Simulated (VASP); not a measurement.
# P (P4/mbm) in VASP: single point with RPBE

Aim: the single point of P with RPBE.

Everything below comes from runs of VASP 6.6.1. Logs are shortened: lines on timing, memory, paths and dates and some standing lists are left out, and cuts for length are marked.

## Step 1: The cell of the first run

It takes space group P4/mbm (No. 127, tetragonal). The conventional cell has a = 6.193 Å, b = 6.193 Å, c = 2.450 Å, α = 90.00°, β = 90.00°, γ = 90.00°. P (site symmetry 4/m) has 6 P at 2.43 to 2.45 Å within 3.2 Å. P (site symmetry m2m) has 5 P at 2.27 to 2.45 Å within 3.0 Å.

## Step 2: Single point, RPBE

Input file INCAR:

```
SYSTEM = P
PREC = Accurate ; ENCUT = 500
EDIFF = 1E-6 ; ISMEAR = -4
SIGMA = 0.1 ; LREAL = .False.
LASPH = .True. ; NELM = 120
ALGO = Normal ; ISIF = 2
LWAVE = .False. ; LCHARG = .False.
GGA = RP ; NBANDS = 24
GGA_COMPAT = .False.
```

Input file KPOINTS:

```
regular mesh
0
Gamma
  6 6 16
  0 0 0
```

Input file POSCAR:

```
P
1.0
    6.1932788123      0.0000000000      0.0000000000
    0.0000000000      6.1932788123      0.0000000000
    0.0000000000      0.0000000000      2.4501820955
P
6
Direct
    0.5000000000      0.5000000000      0.0000000000
    0.0000000000      0.0000000000      0.0000000000
    0.8703648478      0.6296351522      0.0000000000
    0.1296351522      0.3703648478      0.0000000000
    0.6296351522      0.1296351522      0.0000000000
    0.3703648478      0.8703648478      0.0000000000
```

Potentials or basis: VASP PAW PBE potentials, release 64 (P).

Command:

```
$ cat potpaw_PBE.64/P/POTCAR > POTCAR
$ mpirun -np 1 vasp_std > vasp.out
```

OUTCAR:

```text
SYSTEM = P
   PREC = Accurate
   ENCUT = 500
   EDIFF = 1E-6
   ISMEAR = -4
   LREAL = .False.
   LASPH = .True.
   NELM = 120
   ISIF = 2
   GGA = RP

 ion  position               nearest neighbor table
   1  0.500  0.500  0.000-   3 2.43   4 2.43   5 2.43   6 2.43
   2  0.000  0.000  0.000-   3 2.43   4 2.43   5 2.43   6 2.43
   3  0.870  0.630  0.000-   4 2.27   2 2.43   1 2.43
   4  0.130  0.370  0.000-   3 2.27   2 2.43   1 2.43
   5  0.630  0.130  0.000-   6 2.27   2 2.43   1 2.43
   6  0.370  0.870  0.000-   5 2.27   2 2.43   1 2.43

  LATTYP: Found a simple tetragonal cell.
 ALAT       =     6.1932788123
 C/A-ratio  =     0.3956195369

  Lattice vectors:

 A1 = (   6.1932788123,   0.0000000000,   0.0000000000)
 A2 = (   0.0000000000,   6.1932788123,   0.0000000000)
 A3 = (   0.0000000000,   0.0000000000,   2.4501820955)

Analysis of symmetry for initial positions (statically):
=====================================================================
 Subroutine PRICEL returns:
 Original cell was already a primitive cell.

 Routine SETGRP: Setting up the symmetry group for a
 simple tetragonal supercell.

 Subroutine GETGRP returns: Found 16 space group operations
 (whereof  8 operations were pure point group operations)
 out of a pool of 16 trial point group operations.

The static configuration has the point symmetry C_4h.
 The point group associated with its full space group is D_4h.

Analysis of symmetry for dynamics (positions and initial velocities):
=====================================================================
 Subroutine PRICEL returns:
 Original cell was already a primitive cell.

 Routine SETGRP: Setting up the symmetry group for a
 simple tetragonal supercell.

 Subroutine GETGRP returns: Found 16 space group operations
 (whereof  8 operations were pure point group operations)
 out of a pool of 16 trial point group operations.

The dynamic configuration has the point symmetry C_4h.
 The point group associated with its full space group is D_4h.

 Subroutine INISYM returns: Found 16 space group operations
 (whereof  8 operations are pure point group operations),
 and found     1 'primitive' translations

----------------------------------------------------------------------------------------

                                     Primitive cell

  volume of cell :      93.9809

  direct lattice vectors                    reciprocal lattice vectors
     6.193278812  0.000000000  0.000000000     0.161465361  0.000000000  0.000000000
     0.000000000  6.193278812  0.000000000     0.000000000  0.161465361  0.000000000
     0.000000000  0.000000000  2.450182096     0.000000000  0.000000000  0.408132931

  length of vectors
     6.193278812  6.193278812  2.450182096     0.161465361  0.161465361  0.408132931

  position of ions in fractional coordinates (direct lattice)
     0.500000000  0.500000000  0.000000000
     0.000000000  0.000000000  0.000000000
     0.870364848  0.629635152  0.000000000
     0.129635152  0.370364848  0.000000000
     0.629635152  0.129635152  0.000000000
     0.370364848  0.870364848  0.000000000

  ion indices of the primitive-cell ions
   primitive index   ion index
                 1           1
                 2           2
                 3           3
                 4           4
                 5           5
                 6           6

----------------------------------------------------------------------------------------

 KPOINTS: regular mesh

Automatic generation of k-mesh.
 Grid dimensions read from file:
 generate k-points for:    6    6   16

 Generating k-lattice:

  Cartesian coordinates                     Fractional coordinates (reciprocal lattice)
     0.026910894  0.000000000  0.000000000     0.166666667  0.000000000  0.000000000
     0.000000000  0.026910894  0.000000000     0.000000000  0.166666667  0.000000000
     0.000000000  0.000000000  0.025508308     0.000000000  0.000000000  0.062500000

  Length of vectors
     0.026910894  0.026910894  0.025508308

  Shift w.r.t. Gamma in fractional coordinates (k-lattice)
     0.000000000  0.000000000  0.000000000

 TETIRR: Found    864 inequivalent tetrahedra from     3456

 Subroutine IBZKPT returns following result:
 ===========================================

 Found     90 irreducible k-points:

 Following reciprocal coordinates:
            Coordinates               Weight
  0.000000  0.000000  0.000000      1.000000
  0.166667  0.000000  0.000000      4.000000
  0.333333  0.000000  0.000000      4.000000
  0.500000  0.000000  0.000000      2.000000
  0.166667  0.166667  0.000000      4.000000
  0.333333  0.166667  0.000000      8.000000
[... 16 lines left out ...]
  0.333333  0.000000  0.125000      8.000000
  0.500000  0.000000  0.125000      4.000000
 [... further k-points ...]
   k-points           NKPTS =     90   k-points in BZ     NKDIM =     90   number of bands    NBANDS=     24
   number of dos      NEDOS =    301   number of ions     NIONS =      6
   total plane-waves  NPLWV =  41472
   dimension x,y,z NGX =    48 NGY =   48 NGZ =   18
   dimension x,y,z NGXF=    96 NGYF=   96 NGZF=   36
   ions per type =               6
   NGX,Y,Z   is equivalent  to a cutoff of  12.88, 12.88, 12.21 a.u.
   NGXF,Y,Z  is equivalent  to a cutoff of  25.77, 25.77, 24.43 a.u.
 SYSTEM =  P
   PREC   = accura    normal or accurate (medium, high low for compatibility)
   ISTART =      0    job   : 0-new  1-cont  2-samecut
   ICHARG =      2    charge: 1-file 2-atom 10-const
   ISPIN  =      1    spin polarized calculation?
   LNONCOLLINEAR =      F non collinear calculations
   LSORBIT =      F    spin-orbit coupling
   LASPH  =      T    aspherical Exc in radial PAW
   ENCUT  =  500.0 eV  36.75 Ry    6.06 a.u.  11.29 11.29  4.47*2*pi/ulx,y,z
   NELM   =    120;   NELMIN=  2; NELMDL= -5     # of ELM steps
   EDIFF  = 0.1E-05   stopping-criterion for ELM
   LREAL  =      F    real-space projection
   EDIFFG = 0.1E-04   stopping-criterion for IOM
   NSW    =      0    number of steps for IOM
   IBRION =     -1    ionic relax: 0-MD 1-quasi-New 2-CG
   NFREE  =      0    steps in history (QN), initial steepest desc. (CG)
   ISIF   =      2    stress and relaxation
   ISYM   =      2    0-nonsym 1-usesym 2-fastsym
   POTIM  = 0.5000    time-step for ionic-motion
   TEBEG  =    0.0;   TEEND  =   0.0 temperature during run
   PSTRESS=    0.0 pullay stress
   NELECT =      30.0000    total number of electrons
   NUPDOWN=      -1.0000    fix difference up-down
   EMIN   =  10.00;   EMAX   =-10.00  energy-range for DOS
   EFERMI =   0.00;   METHOD = LEGACY
   ISMEAR =    -4;   SIGMA  =   0.10  broadening in eV -4-tet -1-fermi 0-gaus
   EFERMI_NEDOS =   21; number of points for ismear=-14 and -15
   IALGO  =     38    algorithm
   IMIX   =      4    mixing-type and parameters
     AMIX     =   0.40;   BMIX     =  1.00
     AMIX_MAG =   1.60;   BMIX_MAG =  1.00
  volume/ion in A,a.u.               =      15.66       105.70
  Fermi-wavevector in a.u.,A,eV,Ry     =   1.118842  2.114305 17.031870  1.251807
  Thomas-Fermi vector in A             =   2.255476
   LORBIT       =      0    0 simple, 1 ext, 2 COOP (PROOUT), +10 PAW based schemes
   GGA     = RP    functional components
   LHFCALC =     F    Hartree Fock is set to
   AEXX    =    0.0000 exact exchange contribution
   IVDW    =     0    specifies the selected vdW correction
   LEPSILON=     F    determine dielectric tensor
   LRPA    =     F    only Hartree local field effects (RPA)
 non-spin polarized calculation
 Fermi weights with tetrahedron method witout Bloechl corrections
  energy-cutoff  :      500.00
  volume of cell :       93.98
 maximum number of plane-waves:      2420
 NGX is ok and might be reduce to    48

 number of electron      29.9999995 magnetization

 Free energy of the ion-electron system (eV)
  ---------------------------------------------------
  ext. energy  EPLUGINS =         0.00000000
  ---------------------------------------------------
  free energy    TOTEN  =       -28.68642675 eV

  energy without entropy =      -28.68642675  energy(sigma->0) =      -28.68642675

 E-fermi :   9.0497     XC(G=0): -10.8245

 val. band max:        9.5147698406   @ k =   0.5000   0.5000   0.1250
 cond. band min:       8.9151245344   @ k =   0.1667   0.1667   0.4375
 fundamental gap:     -0.5996453062
 Fermi energy:         9.0496635381

 k-point     1 :       0.0000    0.0000    0.0000
  band No.  band energies     occupation
      1      -7.3398      2.00000
      2      -4.9077      2.00000
      3      -4.6535      2.00000
      4      -3.3132      2.00000
      5      -3.3132      2.00000
      6      -2.0396      2.00000
[... 16 lines left out ...]
     23      15.5845      0.00000
     24      15.8920      0.00000

 k-point     2 :       0.1667    0.0000    0.0000
  band No.  band energies     occupation
      1      -7.2466      2.00000
      2      -5.2278      2.00000
      3      -4.6996      2.00000
      4      -3.4164      2.00000
      5      -2.8575      2.00000
      6      -2.1057      2.00000
[... 16 lines left out ...]
     23      15.8153      0.00000
     24      15.9811      0.00000

 k-point     3 :       0.3333    0.0000    0.0000
  band No.  band energies     occupation
      1      -6.9694      2.00000
      2      -5.9099      2.00000
      3      -4.4857      2.00000
      4      -3.7286      2.00000
      5      -2.2750      2.00000
      6      -2.1324      2.00000
[... 16 lines left out ...]
     23      16.3379      0.00000
     24      16.4615      0.00000
[... 514 lines left out ...]
 k-point    23 :       0.3333    0.0000    0.1250
  band No.  band energies     occupation
      1      -6.6169      2.00000
      2      -5.5585      2.00000
      3      -4.1351      2.00000
      4      -3.3780      2.00000
      5      -1.9254      2.00000
      6      -1.7866      2.00000
[... 16 lines left out ...]
     23      14.8374      0.00000
     24      14.9623      0.00000

 k-point    24 :       0.5000    0.0000    0.1250
  band No.  band energies     occupation
      1      -6.1644      2.00000
      2      -6.1644      2.00000
      3      -3.7832      2.00000
      4      -3.7832      2.00000
      5      -1.7465      2.00000
      6      -1.7465      2.00000
[... 16 lines left out ...]
     23      15.0383      0.00000
     24      15.0383      0.00000

 [... further k-points ...]
[... 5 lines left out ...]
  --------------------------------------------------------------------------------------
  -------------------------------------------------------------------------------------
  Total        0.7824215      0.7824215     -0.7822362      0.0000000     -0.0000000      0.0000000
  in kB       13.3386458     13.3386458    -13.3354860      0.0000000     -0.0000000      0.0000000
  external PRESSURE =       4.4472686 kB  Pullay stress =       0.0000000 kB

 VOLUME and BASIS-vectors are now :
 -----------------------------------------------------------------------------
  energy-cutoff  :      500.00
  volume of cell :       93.98
      direct lattice vectors                 reciprocal lattice vectors
     6.193278812  0.000000000  0.000000000     0.161465361  0.000000000  0.000000000
     0.000000000  6.193278812  0.000000000     0.000000000  0.161465361  0.000000000
     0.000000000  0.000000000  2.450182096     0.000000000  0.000000000  0.408132931

 POSITION                                       TOTAL-FORCE (eV/Angst)
 -----------------------------------------------------------------------------------
      3.09664      3.09664      0.00000         0.000000      0.000000     -0.000000
      0.00000      0.00000      0.00000         0.000000      0.000000     -0.000000
      5.39041      3.89951      0.00000         0.006180     -0.006180      0.000000
      0.80287      2.29377      0.00000        -0.006180      0.006180     -0.000000
      3.89951      0.80287      0.00000        -0.006180     -0.006180      0.000000
      2.29377      5.39041      0.00000         0.006180      0.006180     -0.000000
 -----------------------------------------------------------------------------------
    total drift:                               -0.000000      0.000000      0.000000

  FREE ENERGIE OF THE ION-ELECTRON SYSTEM (eV)
  ---------------------------------------------------
  free  energy   TOTEN  =       -28.6864267512 eV

  energy  without entropy=      -28.6864267512  energy(sigma->0) =      -28.68642675
```

It took 4.6 min on 1 thread of AMD EPYC, shared host; peak memory 0.24 GiB.

Results:

```
Free energy            : -28.6864 eV
Pressure               : 0.4 GPa
Largest force          : 0.009 eV/Å
Band gap on the k mesh : zero (bands 15 and 16 overlap by 5.42 eV)
```

Forces in eV/Å, atoms in the order of the input:
```
P    0.000  0.000  0.000
P    0.000  0.000  0.000
P    0.006 -0.006  0.000
P   -0.006  0.006  0.000
P   -0.006 -0.006  0.000
P    0.006  0.006  0.000
```

Caveat: the PAW data sets were made with another functional, which shifts forces and pressure a little; tetrahedron occupations give inexact forces and stress in metals.
